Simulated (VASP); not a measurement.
# Ga16As15 (a cell with a defect) in VASP: notebook, part 2 of 2

VASP 6.6.1. The steps go on from the part before.

**3. Single point, PBE**

Contents of INCAR:

```
  PREC = Accurate
  ENCUT = 400
  EDIFF = 1E-6
  ISMEAR = -1
  SIGMA = 0.01
  LREAL = Auto
  LASPH = True
  NELM = 120
  ALGO = Normal
  ISIF = 2
  LWAVE = False
  LCHARG = False
  GGA = PE
  NBANDS = 162
  NELECT = 280.0
  GGA_COMPAT = False
```

Contents of KPOINTS:

```
Automatic mesh
0
Gamma
  1 1 1
  0.25 0.25 0.25
```

Contents of POSCAR:

```
Ga16As15
1.0
   -5.6649742000      5.6649742000     -5.6649742000
    5.6649742000      5.6649742000      5.6649742000
    5.6649742000     -5.6649742000     -5.6649742000
Ga As
16 15
Direct
    0.0648258910      0.0712772884      0.0695727793
    0.0006847339      0.2476095125      0.7467973111
   -0.0000333629      0.4985155978      0.4978594607
   -0.0043908408      0.7477347381      0.2448681938
    0.2435325301     -0.0009549911      0.7451367563
    0.2416349045      0.2405241316      0.4845793472
    0.2428951927      0.4960217648      0.2427072836
    0.2432916641      0.7478476248     -0.0052876675
    0.4943244931     -0.0039523569      0.4953633328
    0.4986217766      0.2423493826      0.2438354441
    0.4973203585      0.4983272475     -0.0022704428
    0.5056140415      0.7532436776      0.7519080140
    0.7443769117     -0.0007115655      0.2444717224
    0.7465389692      0.2459938829      0.0005602850
    0.7514757084      0.5095137062      0.7524091637
    0.7524848039      0.7547146464      0.5059578206
    0.0033598564     -0.0012451954      0.7677794014
   -0.0040014304      0.2440473604      0.4925854737
   -0.0038566813      0.4946713614      0.2460181549
    0.0016656740      0.7629958844      0.0011710556
    0.2453931741     -0.0054155586      0.4932158385
    0.2471983015      0.4951501809     -0.0040842198
    0.2507111153      0.7481670437      0.7482992597
    0.4923835311     -0.0071268639      0.2457097686
    0.4929794738      0.2451281243     -0.0054013485
    0.4926109814      0.4904448638      0.7394118406
    0.4961272374      0.7387553504      0.4955937840
    0.7649855669     -0.0015584360      0.0029121051
    0.7476525665      0.2417362289      0.7475741019
    0.7447816797      0.4938643851      0.4953459453
    0.7483890218      0.7482676620      0.2485406730
```

Potentials or basis: VASP PAW PBE potentials, release 64 (Ga_d, As).

Launch:

```sh
$ cat potpaw_PBE.64/Ga_d/POTCAR potpaw_PBE.64/As/POTCAR > POTCAR
$ mpirun -np 1 vasp_std > vasp.out
```

OUTCAR:

```text
PREC = Accurate
   ENCUT = 400
   EDIFF = 1E-6
   ISMEAR = -1
   LREAL = Auto
   LASPH = True
   NELM = 120
   ISIF = 2
   GGA = PE
   NELECT = 280.0

 ion  position               nearest neighbor table
   1  0.065  0.071  0.070-  28 2.57  17 2.60  20 2.67
   2  0.001  0.248  0.747-  22 2.43  29 2.47  18 2.47  17 2.53
   3  1.000  0.499  0.498-  19 2.45  23 2.46  18 2.47  30 2.48
   4  0.996  0.748  0.245-  21 2.44  31 2.44  20 2.46  19 2.49
   5  0.244  0.999  0.745-  25 2.44  17 2.44  21 2.46  23 2.50
   6  0.242  0.241  0.485-  18 2.45  21 2.45  26 2.47
   7  0.243  0.496  0.243-  19 2.43  22 2.43  27 2.45
   8  0.243  0.748  0.995-  24 2.44  23 2.44  20 2.44  22 2.50
   9  0.494  0.996  0.495-  21 2.43  24 2.43  29 2.46  27 2.53
  10  0.499  0.242  0.244-  24 2.43  25 2.44  30 2.45
  11  0.497  0.498  0.998-  22 2.44  31 2.46  25 2.46  26 2.49
  12  0.506  0.753  0.752-  27 2.44  23 2.47  28 2.47  26 2.50
  13  0.744  0.999  0.244-  18 2.44  28 2.44  24 2.46  31 2.49
  14  0.747  0.246  0.001-  19 2.43  25 2.47  29 2.47  28 2.50
  15  0.751  0.510  0.752-  26 2.44  30 2.45  20 2.46  29 2.60
[... 241 lines left out ...]
 k-point     1 :       0.2500    0.2500    0.2500
  band No.  band energies     occupation
      1     -11.4098      2.00000
      2     -11.4059      2.00000
      3     -11.4037      2.00000
      4     -11.3806      2.00000
      5     -11.3788      2.00000
      6     -11.3744      2.00000
[... 144 lines left out ...]
    151       5.8612      0.00000
    152       5.9052      0.00000
 [bands above 152 left out]

------------------------ aborting loop because EDIFF is reached ----------------------------------------

  FORCE on cell =-STRESS in cart. coord.  units (eV):
  Direction    XX          YY          ZZ          XY          YZ          ZX
  --------------------------------------------------------------------------------------
  -------------------------------------------------------------------------------------
  Total      -16.1517605    -16.2208913    -21.8089287     -2.2055635     -3.9748878     -2.4252389
  in kB      -35.5857930    -35.7381031    -48.0497480     -4.8593296     -8.7575306     -5.3433216
  external PRESSURE =     -39.7912147 kB  Pullay stress =       0.0000000 kB

 VOLUME and BASIS-vectors are now :
 -----------------------------------------------------------------------------
  energy-cutoff  :      400.00
  volume of cell :      727.20
      direct lattice vectors                 reciprocal lattice vectors
    -5.664974200  5.664974200 -5.664974200     0.000000000  0.088261655 -0.088261655
     5.664974200  5.664974200  5.664974200     0.088261655  0.088261655  0.000000000
     5.664974200 -5.664974200 -5.664974200     0.088261655  0.000000000 -0.088261655

 POSITION                                       TOTAL-FORCE (eV/Angst)
 -----------------------------------------------------------------------------------
      0.43067      0.37689     -0.35758         0.005243      0.012780     -0.008203
      5.62941     -2.82401     -2.83176        -0.005837     -0.000981      0.000356
     -0.02035      5.66850     -5.66107        -0.003926      0.002501      0.002343
     -0.01703      8.48883     -2.79137        -0.009126      0.001934      0.004583
      8.50114      2.81799      0.05878         0.001659     -0.000008      0.006343
      2.73884     -0.01371     -2.75142        -0.001028      0.007214      0.006739
[... 23 lines left out ...]
      1.38468      4.21078     -4.22756        -0.000604     -0.004152      0.004621
      1.40729      7.07054     -1.40866         0.005717     -0.005979     -0.005549
 -----------------------------------------------------------------------------------
    total drift:                               -0.045640     -0.034502      0.028886

  FREE ENERGIE OF THE ION-ELECTRON SYSTEM (eV)
  ---------------------------------------------------
  free  energy   TOTEN  =      -133.2160940406 eV

  energy  without entropy=     -133.2085334049  energy(sigma->0) =     -133.21231372
```

stdout:

```text
POSCAR found type information on POSCAR GaAs
 POSCAR found :  2 types and      31 ions
 scaLAPACK will be used
 LDA part: xc-table for (Slater+PW92), standard interpolation
 POSCAR, INCAR and KPOINTS ok, starting setup
 FFT: planning ... GRIDC
 FFT: planning ... GRID_SOFT
 FFT: planning ... GRID
 WAVECAR not read
 entering main loop
 the old and the new charge density differ
 old charge density:   283.00000 new  280.00000
    0.112E+01
```

Wall time 3.7 min (1 thread of Intel Xeon (Emerald Rapids), shared host); peak memory 0.56 GiB.

What came out:

```yaml
Free_energy: -133.2161 eV
Largest_force: 0.024 eV/Å
```

Forces in eV/Å, atoms in the order of the input:
```
Ga   0.005  0.013 -0.008
Ga  -0.006 -0.001  0.000
Ga  -0.004  0.003  0.002
Ga  -0.009  0.002  0.005
Ga   0.002  0.000  0.006
Ga  -0.001  0.007  0.007
Ga  -0.016 -0.015 -0.010
Ga  -0.002  0.002 -0.003
Ga  -0.001 -0.001  0.001
Ga   0.007 -0.005  0.005
Ga  -0.002  0.003  0.004
Ga   0.000  0.004  0.001
Ga  -0.002  0.001  0.003
Ga   0.003 -0.003  0.003
Ga  -0.005 -0.001  0.005
Ga  -0.006  0.000  0.004
As   0.009  0.008 -0.014
As  -0.007  0.000  0.005
As   0.006  0.000  0.006
As   0.016  0.003 -0.010
As  -0.002 -0.004  0.002
As   0.000  0.004  0.006
As   0.003  0.001  0.000
As   0.000 -0.010  0.003
As  -0.006 -0.006  0.000
As   0.005  0.007 -0.011
As   0.006  0.005  0.000
As   0.005 -0.007 -0.006
As  -0.001 -0.001 -0.006
As  -0.001 -0.004  0.005
As   0.006 -0.006 -0.006
```

Levels at points of the mesh, in eV from the Fermi level:
```
           k point  band 138  band 139  band 140  band 141  band 142  band 143
(0.25, 0.25, 0.25)     -0.13     -0.08     -0.03      0.03      1.42      1.55
```

Caveat: the k points lie up to 0.78 Å⁻¹ apart; the cell carries a net charge on a neutralising background, which shifts energy and pressure; the cell is charged against a uniform background, so pressure and absolute levels hang on convention.
